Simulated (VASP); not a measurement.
# Al32H (a cell with a defect) in VASP: single point with PBE+D3(BJ)

Aim: the single point of Al32H (a cell with a defect) with PBE+D3(BJ).

Program: VASP 6.6.1. These are calculated values, not measurements. Logs are shortened: lines on timing, memory, paths and dates and some standing lists are left out, and cuts for length are marked.

## 1. The cell of the first run

The cell holds a defect, 33 atoms: a = 8.100 Å, b = 8.100 Å, c = 8.100 Å, α = 90.00°, β = 90.00°, γ = 90.00°.

## 2. Single point, PBE+D3(BJ)

INCAR

```
SYSTEM = Al32H
PREC     = Accurate       ! precision mode
ENCUT    = 400            ! plane-wave cutoff, eV
EDIFF    = 1E-6           ! SCF threshold, eV
ISMEAR   = -1             ! smearing method
SIGMA    = 0.15           ! smearing width, eV
LREAL    = Auto         
LASPH    = .TRUE.         ! aspherical terms in the spheres
NELM     = 120            ! most SCF steps
ALGO     = Normal         ! electronic algorithm
ISIF     = 2              ! what is computed and relaxed
LWAVE    = .FALSE.        ! write WAVECAR
LCHARG   = .TRUE.         ! write CHGCAR
GGA      = PE             ! functional
IVDW     = 12             ! dispersion correction
LELF     = .TRUE.         ! ELF
LVHAR    = .TRUE.       
NBANDS   = 70             ! bands
GGA_COMPAT= .FALSE.
```

KPOINTS

```
regular mesh
0
G
  3 3 3
  0 0 0
```

POSCAR

```
Al32H
1.0
    8.1000000000      0.0000000000      0.0000000000
    0.0000000000      8.1000000000      0.0000000000
    0.0000000000      0.0000000000      8.1000000000
Al H
32 1
Direct
    0.4972843210      0.0004093827      0.0006870370
    0.7475977778      0.2491913580      0.0014093827
    0.7475958025      0.0011319753      0.2494707407
   -0.0014917284     -0.0005249383     -0.0002467901
    0.2486464198      0.2496258025     -0.0002246914
    0.4955072840      0.4998911111     -0.0027904938
    0.7482327160      0.7526280247     -0.0028002469
    0.2486476543     -0.0005039506      0.2498998765
    0.4972283951      0.2506697531      0.2509470370
    0.7422970370      0.5060295062      0.2351255556
    0.4955111111     -0.0030706173      0.5001656790
    0.7423034568      0.2348480247      0.5063124691
    0.7482341975     -0.0030844444      0.7529037037
   -0.0009675309      0.5005614815      0.0012981481
    0.2477434568      0.7508896296      0.0006381481
    0.0017032099      0.2464779012      0.2467598765
    0.2470967901      0.5005787654      0.2494044444
    0.4978741975      0.7502706173      0.2487922222
   -0.0009624691      0.0010134568      0.5008398765
    0.2471035802      0.2491223457      0.5008549383
    0.4966962963      0.4995385185      0.4998183951
    0.7485527160      0.7514387654      0.4998175309
    0.2477440741      0.0003602469      0.7511682716
    0.4978753086      0.2485125926      0.7505500000
    0.7485488889      0.4995408642      0.7517245679
   -0.0025087654      0.7509213580      0.2509109877
    0.0129720988      0.5057570370      0.5060444444
    0.2511272840      0.7525112346      0.5001300000
   -0.0025051852      0.2506311111      0.7512020988
    0.2511290123      0.4998532099      0.7527893827
    0.4976777778      0.7504108642      0.7506866667
   -0.0004077778      0.7501888889      0.7504697531
    0.8110954321      0.4366220988      0.4369249383
```

Potentials or basis: VASP PAW PBE potentials, release 64 (Al, H).

On the command line:

```
$ cat potpaw_PBE.64/Al/POTCAR potpaw_PBE.64/H/POTCAR > POTCAR
$ mpirun -np 1 vasp_std > vasp.out
```

OUTCAR:

```text
SYSTEM = Al32H
   PREC = Accurate
   ENCUT = 400
   EDIFF = 1E-6
   ISMEAR = -1
   LREAL = Auto
   LASPH = .TRUE.
   NELM = 120
   ISIF = 2
   GGA = PE
   IVDW = 12
 IVDW          = 12

 ion  position               nearest neighbor table
   1  0.497  0.000  0.001-   8 2.85   5 2.85  24 2.85  18 2.85   7 2.86  13 2.86  23 2.86  15 2.86
                             3 2.86   2 2.86  31 2.86   9 2.87
   2  0.748  0.249  0.001-  10 2.81   3 2.84   1 2.86  16 2.86   9 2.86  25 2.86  29 2.86  24 2.87
                             4 2.87  13 2.87  14 2.88   6 2.88
   3  0.748  0.001  0.249-  12 2.81   2 2.84   1 2.86  16 2.86   9 2.86  22 2.86  26 2.86  18 2.87
                             4 2.87   7 2.87  19 2.88  11 2.88
   4  0.999  0.999  1.000-  16 2.83   7 2.85  13 2.85  15 2.85  23 2.85  32 2.86  29 2.86  26 2.86
                             8 2.87   5 2.87   2 2.87   3 2.87
   5  0.249  0.250  1.000-  16 2.83   6 2.85  30 2.85   1 2.85  23 2.85  24 2.85  29 2.86   9 2.86
                             8 2.87   4 2.87  14 2.87  17 2.87
   6  0.496  0.500  0.997-  10 2.78  30 2.80  31 2.85   5 2.85  24 2.85  25 2.86  15 2.86  17 2.87
                            18 2.88   2 2.88   9 2.88   7 2.90
   7  0.748  0.753  0.997-  10 2.78  13 2.80  31 2.85   4 2.85  32 2.85  25 2.86   1 2.86   3 2.87
                            18 2.88  14 2.88  26 2.88   6 2.90
   8  0.249  0.999  0.250-  16 2.83  11 2.85  28 2.85   1 2.85  15 2.85  18 2.85  26 2.86   9 2.86
                             5 2.87   4 2.87  19 2.87  20 2.87
   9  0.497  0.251  0.251-  21 2.85   5 2.86   8 2.86   3 2.86   2 2.86  20 2.86  17 2.86   1 2.87
[... 32 lines left out ...]
                            21 2.89  22 2.89  27 2.92  12 2.92
  26  0.997  0.751  0.251-  22 2.85   4 2.86   8 2.86  17 2.86  14 2.86  19 2.86   3 2.86  15 2.87
                            10 2.87  27 2.87  28 2.88   7 2.88
  27  0.013  0.506  0.506-  33 1.82  30 2.78  28 2.78  32 2.80  17 2.81  20 2.81  29 2.87  26 2.87
                            22 2.92  25 2.92  16 2.97  12 3.10  10 3.10
  28  0.251  0.753  0.500-  27 2.78  11 2.80  31 2.85   8 2.85  18 2.85  21 2.86  23 2.86  19 2.87
                            32 2.87  17 2.88  26 2.88  30 2.89
  29  0.997  0.251  0.751-  25 2.85   4 2.86   5 2.86  20 2.86  19 2.86  14 2.86   2 2.86  23 2.87
                            12 2.87  27 2.87  30 2.88  13 2.88
  30  0.251  0.500  0.753-  27 2.78   6 2.80  31 2.85   5 2.85  24 2.85  21 2.86  15 2.86  14 2.87
                            32 2.87  20 2.88  29 2.88  28 2.89
  31  0.498  0.750  0.751-  11 2.85   6 2.85  13 2.85   7 2.85  30 2.85  28 2.85  23 2.86  15 2.86
                             1 2.86  21 2.87  25 2.87  22 2.87
  32  1.000  0.750  0.750-  27 2.80  13 2.85   7 2.85  15 2.85  23 2.85   4 2.86  19 2.87  14 2.87
                            25 2.87  22 2.87  30 2.87  28 2.87
  33  0.811  0.437  0.437-  12 1.82  10 1.82  27 1.82

  LATTYP: Found a simple cubic cell.
 ALAT       =     8.1000000000

  Lattice vectors:

 A1 = (   8.1000000000,   0.0000000000,   0.0000000000)
 A2 = (   0.0000000000,   8.1000000000,   0.0000000000)
 A3 = (   0.0000000000,   0.0000000000,   8.1000000000)

Analysis of symmetry for initial positions (statically):
=====================================================================
 Subroutine PRICEL returns:
 Original cell was already a primitive cell.

 Routine SETGRP: Setting up the symmetry group for a
 simple cubic supercell.

 Subroutine GETGRP returns: Found  1 space group operations
 (whereof  1 operations were pure point group operations)
 out of a pool of 48 trial point group operations.

The static configuration has the point symmetry C_1 .

Analysis of symmetry for dynamics (positions and initial velocities):
=====================================================================
 Subroutine PRICEL returns:
 Original cell was already a primitive cell.

 Routine SETGRP: Setting up the symmetry group for a
 simple cubic supercell.

 Subroutine GETGRP returns: Found  1 space group operations
 (whereof  1 operations were pure point group operations)
 out of a pool of 48 trial point group operations.

The dynamic configuration has the point symmetry C_1 .

 Subroutine INISYM returns: Found  1 space group operations
 (whereof  1 operations are pure point group operations),
 and found     1 'primitive' translations

----------------------------------------------------------------------------------------

                                     Primitive cell

[... 92 lines left out ...]
     0.041152263  0.000000000  0.000000000     0.333333333  0.000000000  0.000000000
     0.000000000  0.041152263  0.000000000     0.000000000  0.333333333  0.000000000
     0.000000000  0.000000000  0.041152263     0.000000000  0.000000000  0.333333333

  Length of vectors
     0.041152263  0.041152263  0.041152263

  Shift w.r.t. Gamma in fractional coordinates (k-lattice)
     0.000000000  0.000000000  0.000000000

 Subroutine IBZKPT returns following result:
 ===========================================

 Found     14 irreducible k-points:

 Following reciprocal coordinates:
            Coordinates               Weight
  0.000000  0.000000  0.000000      1.000000
  0.333333  0.000000  0.000000      2.000000
  0.000000  0.333333  0.000000      2.000000
  0.000000  0.000000  0.333333      2.000000
  0.333333  0.333333  0.000000      2.000000
  0.000000  0.333333  0.333333      2.000000
  0.333333  0.000000  0.333333      2.000000
 -0.333333  0.333333  0.000000      2.000000
 -0.333333  0.000000  0.333333      2.000000
  0.000000 -0.333333  0.333333      2.000000
  0.333333  0.333333  0.333333      2.000000
 -0.333333  0.333333  0.333333      2.000000
 -0.333333 -0.333333  0.333333      2.000000
  0.333333 -0.333333  0.333333      2.000000
   k-points           NKPTS =     14   k-points in BZ     NKDIM =     14   number of bands    NBANDS=     70
   number of dos      NEDOS =    301   number of ions     NIONS =     33
   total plane-waves  NPLWV = 157464
   dimension x,y,z NGX =    54 NGY =   54 NGZ =   54
   dimension x,y,z NGXF=   108 NGYF=  108 NGZF=  108
   ions per type =              32   1
   NGX,Y,Z   is equivalent  to a cutoff of  11.08, 11.08, 11.08 a.u.
   NGXF,Y,Z  is equivalent  to a cutoff of  22.17, 22.17, 22.17 a.u.
 SYSTEM =  Al32H
   PREC   = accura    normal or accurate (medium, high low for compatibility)
   ISTART =      0    job   : 0-new  1-cont  2-samecut
   ICHARG =      2    charge: 1-file 2-atom 10-const
   ISPIN  =      1    spin polarized calculation?
   LNONCOLLINEAR =      F non collinear calculations
   LSORBIT =      F    spin-orbit coupling
   LASPH  =      T    aspherical Exc in radial PAW
   ENCUT  =  400.0 eV  29.40 Ry    5.42 a.u.  13.21 13.21 13.21*2*pi/ulx,y,z
   NELM   =    120;   NELMIN=  2; NELMDL= -5     # of ELM steps
   EDIFF  = 0.1E-05   stopping-criterion for ELM
   LREAL  =      T    real-space projection
   EDIFFG = 0.1E-04   stopping-criterion for IOM
   NSW    =      0    number of steps for IOM
   IBRION =     -1    ionic relax: 0-MD 1-quasi-New 2-CG
   NFREE  =      0    steps in history (QN), initial steepest desc. (CG)
   ISIF   =      2    stress and relaxation
   ISYM   =      2    0-nonsym 1-usesym 2-fastsym
   POTIM  = 0.5000    time-step for ionic-motion
   TEBEG  =    0.0;   TEEND  =   0.0 temperature during run
   PSTRESS=    0.0 pullay stress
   NELECT =      97.0000    total number of electrons
   NUPDOWN=      -1.0000    fix difference up-down
   EMIN   =  10.00;   EMAX   =-10.00  energy-range for DOS
   EFERMI =   0.00;   METHOD = LEGACY
   ISMEAR =    -1;   SIGMA  =   0.15  broadening in eV -4-tet -1-fermi 0-gaus
   EFERMI_NEDOS =   21; number of points for ismear=-14 and -15
   IALGO  =     38    algorithm
   IMIX   =      4    mixing-type and parameters
     AMIX     =   0.40;   BMIX     =  1.00
     AMIX_MAG =   1.60;   BMIX_MAG =  1.00
  volume/ion in A,a.u.               =      16.10       108.68
  Fermi-wavevector in a.u.,A,eV,Ry     =   0.928639  1.754874 11.733269  0.862371
  Thomas-Fermi vector in A             =   2.054837
   LORBIT       =      0    0 simple, 1 ext, 2 COOP (PROOUT), +10 PAW based schemes
   GGA     = PE    functional components
   LHFCALC =     F    Hartree Fock is set to
   AEXX    =    0.0000 exact exchange contribution
   IVDW    =    12    specifies the selected vdW correction
   LEPSILON=     F    determine dielectric tensor
   LRPA    =     F    only Hartree local field effects (RPA)
 non-spin polarized calculation
  energy-cutoff  :      400.00
  volume of cell :      531.44
 maximum number of plane-waves:      9771
 NGX is ok and might be reduce to    54

 number of electron      97.0000002 magnetization

 Free energy of the ion-electron system (eV)
  ---------------------------------------------------
  ext. energy  EPLUGINS =         0.00000000
  ---------------------------------------------------
  free energy    TOTEN  =      -123.49932685 eV

  energy without entropy =     -122.79288584  energy(sigma->0) =     -123.14610635

 E-fermi :   7.9025     XC(G=0): -10.1938

 val. band max:        7.8703314236   @ k =   0.0000   0.3333   0.0000
 cond. band min:       7.9859120070   @ k =   0.3333   0.0000   0.0000
 fundamental gap:      0.1155805834
 Fermi energy:         7.9024736621

 k-point     1 :       0.0000    0.0000    0.0000
  band No.  band energies     occupation
      1      -3.2576      2.00000
      2      -1.5316      2.00000
      3      -0.9515      2.00000
      4      -0.9510      2.00000
      5      -0.9060      2.00000
      6      -0.9056      2.00000
[... 871 lines left out ...]
     59       9.7448      0.00001
     60       9.7573      0.00001
 [bands above 60 left out]

------------------------ aborting loop because EDIFF is reached ----------------------------------------

 Edisp (eV)  -10.83492

 E8    (eV) :    -4.8248

  FORCE on cell =-STRESS in cart. coord.  units (eV):
  Direction    XX          YY          ZZ          XY          YZ          ZX
  --------------------------------------------------------------------------------------
  -------------------------------------------------------------------------------------
  Total     -10.37672   -10.36827   -10.37168     0.45016    -0.46382     0.45072
  in kB     -31.28351   -31.25804   -31.26833     1.35712    -1.39830     1.35882
  external pressure =      -31.27 kB  Pullay stress =        0.00 kB

 VOLUME and BASIS-vectors are now :
 -----------------------------------------------------------------------------
  energy-cutoff  :      400.00
  volume of cell :      531.44
      direct lattice vectors                 reciprocal lattice vectors
     8.100000000  0.000000000  0.000000000     0.123456790  0.000000000  0.000000000
     0.000000000  8.100000000  0.000000000     0.000000000  0.123456790  0.000000000
     0.000000000  0.000000000  8.100000000     0.000000000  0.000000000  0.123456790

 POSITION                                       TOTAL-FORCE (eV/Angst)
 -----------------------------------------------------------------------------------
      4.02800      0.00332      0.00556        -0.001553      0.000085      0.000435
      6.05554      2.01845      0.01142        -0.002168     -0.000033     -0.001829
      6.05553      0.00917      2.02071        -0.002343     -0.001938     -0.000103
      8.08792      8.09575      8.09800         0.000571      0.000999      0.001285
      2.01404      2.02197      8.09818        -0.001781     -0.000568      0.000702
      4.01361      4.04912      8.07740        -0.001405      0.001545     -0.001440
[... 25 lines left out ...]
      8.09670      6.07653      6.07881        -0.000098      0.001585      0.001672
      6.56987      3.53664      3.53909         0.019528     -0.017931     -0.018742
 -----------------------------------------------------------------------------------
    total drift:                               -0.008920      0.001399      0.001145

  FREE ENERGIE OF THE ION-ELECTRON SYSTEM (eV)
  ---------------------------------------------------
  free  energy   TOTEN  =      -134.3342492857 eV

  energy  without entropy=     -133.6278082727  energy(sigma->0) =     -133.98102878
```

Run time: 7 min. Hardware: 1 thread of Oxide Virtual Turin-like, shared host; peak memory 0.46 GiB.

Results:

* Free energy: -134.3342 eV
* Pressure: -3.1 GPa
* Largest force: 0.032 eV/Å
* Band gap on the k mesh: zero (an odd number of electrons rules out a gap without spin polarisation)
* Dispersion energy per atom: -0.328 eV

Forces in eV/Å, atoms in the order of the input:
```
Al  -0.002  0.000  0.000
Al  -0.002  0.000 -0.002
Al  -0.002 -0.002  0.000
Al   0.001  0.001  0.001
Al  -0.002 -0.001  0.001
Al  -0.001  0.002 -0.001
Al  -0.001  0.002 -0.001
Al  -0.002  0.001  0.000
Al   0.001  0.001  0.002
Al  -0.005  0.001 -0.002
Al  -0.001 -0.001  0.001
Al  -0.005 -0.002  0.001
Al  -0.001  0.000  0.002
Al  -0.001  0.002  0.000
Al  -0.001  0.001  0.000
Al   0.002 -0.003 -0.003
Al  -0.002  0.001  0.001
Al   0.000  0.001  0.000
Al  -0.001  0.000  0.002
Al  -0.002  0.001  0.001
Al   0.002  0.000  0.000
Al   0.000  0.000  0.000
Al  -0.001  0.000  0.001
Al  -0.001  0.000  0.001
Al   0.000  0.001  0.000
Al  -0.001  0.001  0.001
Al   0.007  0.005  0.004
Al   0.001  0.002  0.002
Al   0.000  0.001  0.001
Al   0.001  0.002  0.002
Al  -0.001  0.000  0.001
Al   0.000  0.002  0.002
H    0.020 -0.018 -0.019
```

Stress tensor (GPa, compression positive):
```
-3.13  0.14  0.14
 0.14 -3.13 -0.14
 0.14 -0.14 -3.13
```

The gap in the log of VASP goes by the Fermi energy; the results here count the filled bands.